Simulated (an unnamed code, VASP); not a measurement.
Rh: VASP beside the unnamed code

The input POSCAR:

```
Rh
1.0
    0.0000000000      1.9966275000      1.8064725000
    1.9966275000      0.0000000000      1.8064725000
    1.9966275000      1.9966275000      0.0000000000
Rh
1
Direct
    0.0000000000      0.0000000000      0.0000000000
```

The input INCAR.step1:

```
SYSTEM = Rh
ALGO = Normal
EDIFF = 1E-5
ENCUT = 680
GGA = PE
GGA_COMPAT = .False.
ISMEAR = 0
LASPH = .True.
LCHARG = .False.
LREAL = .False.
LWAVE = .True.
NBANDS = 14
NELM = 120
PREC = Accurate
SIGMA = 0.15
```

Contents of INCAR.step2:

```
SYSTEM = Rh
ALGO = Normal
EDIFF = 1E-6
ENCUT = 680
GGA_COMPAT = .False.
ISIF = 2
ISMEAR = 0
ISTART = 1
LASPH = .True.
LCHARG = .False.
LMIXTAU = .True.
LREAL = .False.
LWAVE = .False.
METAGGA = R2SCAN
NBANDS = 14
NELM = 120
PREC = Accurate
SIGMA = 0.15
```

Contents of KPOINTS:

```
k-points
0
Gamma
  22 22 22
  0 0 0
```

Input for the unnamed code:

```yaml
crystal:
  lattice:
    - [0.0, 1.9966275, 1.8064725]
    - [1.9966275, 0.0, 1.8064725]
    - [1.9966275, 1.9966275, 0.0]
  atoms:
    - { symbol: Rh, position: [0.0, 0.0, 0.0] }
basis:
  ecutwfc: 500
kpoints:
  mp_grid: { grid: [22, 22, 22] }
hamiltonian:
  xc: r2scan
scf:
  occupations: { method: gaussian, width: 0.15 }
output:
  forces: true
  stress: true
  eigenvalues: true
```

Change from the starting cell: strain +0.050 along x and y, -0.050 along z, atoms carried along.

Alike in both runs: task single point; functional r2SCAN; k mesh 22 × 22 × 22; occupations gaussian, width 0.15 eV; no spin polarisation.

```csv
,VASP,unnamed code
version,VASP 6.6.1,unnamed code
potentials or method,"VASP PAW PBE potentials, release 64 (Rh_sv_GW)","scalar-relativistic, plane waves, PAW"
plane-wave cutoff (eV),680,500
valence electrons in the cell,17,17
```

The unnamed code gave:

```
gap on the k mesh at the Fermi level (eV)                     : none
pressure (GPa)                                                : -10.8
traceless stress, the component that is largest in VASP (GPa) : 12.35
```

Task: Estimate VASP's values.

Result: gap on the k mesh at the Fermi level (eV): none; pressure (GPa): -10.7; traceless stress, the component that is largest in VASP (GPa): 12.37.

VASP's potentials were made for PBE, not for r2SCAN. A gap of «none» marks a metal or a gap that the smearing closes. The functional is the same, so the differences come from potentials, cutoffs and numerics.

Run times:

|  | VASP | unnamed code |
| --- | --- | --- |
| wall time | not given | 21 s |
| run on | 1 core | 1 thread |
| processor | Intel Xeon Platinum 8488C (Sapphire Rapids) | Arm Neoverse V1 |
| launch command | `mpirun -np 1 vasp_std > vasp.out` | `dft run input.yaml --threads 1 --pin off --max-ram 2560MiB --backend cpu --events-out ev --progress --plain --runs-dir out` |

Each run was timed once on a shared host, so it is rough. A run may also have computed things that aren't shown. The unnamed code was a development build. These times show the scale of the cost.
